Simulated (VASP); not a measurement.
Set up this calculation in VASP 6.6.1, as the native input.

- Task: single point
- Functional: PBE
- Potentials or basis: VASP PAW PBE potentials, release 64 (Cd, S)
- Cutoff: 500 eV
- k mesh: 12 × 12 × 6
- Occupations: gaussian, width 0.02 eV
- Spin: no spin polarisation
- Dipole correction: no
- Further INCAR settings: ALGO = Normal; EDIFF = 1e-06; NBANDS = 26

The structure of CdS lies in POSCAR:

```
CdS
1.0
    4.1965320718      0.0000000000      0.0000000000
   -2.0982660359      3.6343033820      0.0000000000
    0.0000000000      0.0000000000      6.8290326695
Cd S
2 2
Direct
    0.3333333333      0.6666666667     -0.0007883714
    0.6666666667      0.3333333333      0.4992116286
    0.3333333333      0.6666666667      0.3757883714
    0.6666666667      0.3333333333      0.8757883714
```

The input as run:

INCAR

```
PREC = Accurate
ENCUT = 500
EDIFF = 1E-6
ISMEAR = 0
SIGMA = 0.02
LREAL = F
LASPH = T
NELM = 120
ALGO = Normal
ISIF = 2
LWAVE = F
LCHARG = F
GGA = PE
NBANDS = 26
GGA_COMPAT = F
```

KPOINTS

```
regular mesh
0
Gamma
  12 12 6
```

Potentials or basis: VASP PAW PBE potentials, release 64 (Cd, S).

Command:

```bash
$ cat potpaw_PBE.64/Cd/POTCAR potpaw_PBE.64/S/POTCAR > POTCAR
$ mpirun -np 1 vasp_std > vasp.out
```

Results of the run:

* Pressure: 0.3 GPa
* Band gap on the k mesh: 1.11 eV

It took 2.6 min on 1 thread of Intel(R) Xeon(R) Processor (Emerald Rapids), on a shared host, peak memory 0.32 GiB.
